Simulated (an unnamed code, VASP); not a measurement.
**YN: VASP beside the unnamed code**

```
Y N
1.0
     0.00000    2.43850    2.43850
     2.43850    0.00000    2.43850
     2.43850    2.43850    0.00000
Y N
1 1
Direct
  0.00000 0.00000 0.00000
  0.50000 0.50000 0.50000
```

Alike in both runs: functional PBE-based screened hybrid; k mesh 5 × 5 × 5; occupations fermi-dirac, width 0.05 eV; no spin polarisation.

|  | VASP | unnamed code |
| --- | --- | --- |
| version | VASP 6.6.1 | unnamed code |
| potentials or method | VASP PAW PBE potentials, release 64 (Y_sv, N) | unnamed-code PAW |
| plane-wave cutoff (eV) | 520 | 420 |
| valence electrons in the cell | 16 | 16 |
| task | single point | band structure |

|  | VASP | unnamed code | unnamed code less VASP |
| --- | --- | --- | --- |
| gap on the k mesh at the Fermi level (eV) | 1.10 | 1.10 | +0.001 |
| least direct gap on the mesh (eV) | 1.60 | 1.60 | -0.001 |
| pressure (GPa) | 0.5 | 0.8 | +0.37 |

VASP's potentials were made for PBE, not for PBE-based screened hybrid.

The k mesh is coarse, so the values compare programs but aren't converged. Noted on the unnamed code's run: the k mesh misses the band edges, so the gap on the mesh is wider than the one along the path.

Run times:

- unnamed code: 75 s of wall time on 2 threads of an Arm Neoverse V1, started by `dft run input.yaml --threads 2 --pin off --max-ram 5632MiB --backend cpu --events-out ev --progress --plain --runs-dir out`.

Each run was timed once on a host shared with other jobs, which can slow it. A run may also have computed things that aren't shown. The unnamed code was a development build. These times show the scale of the cost.
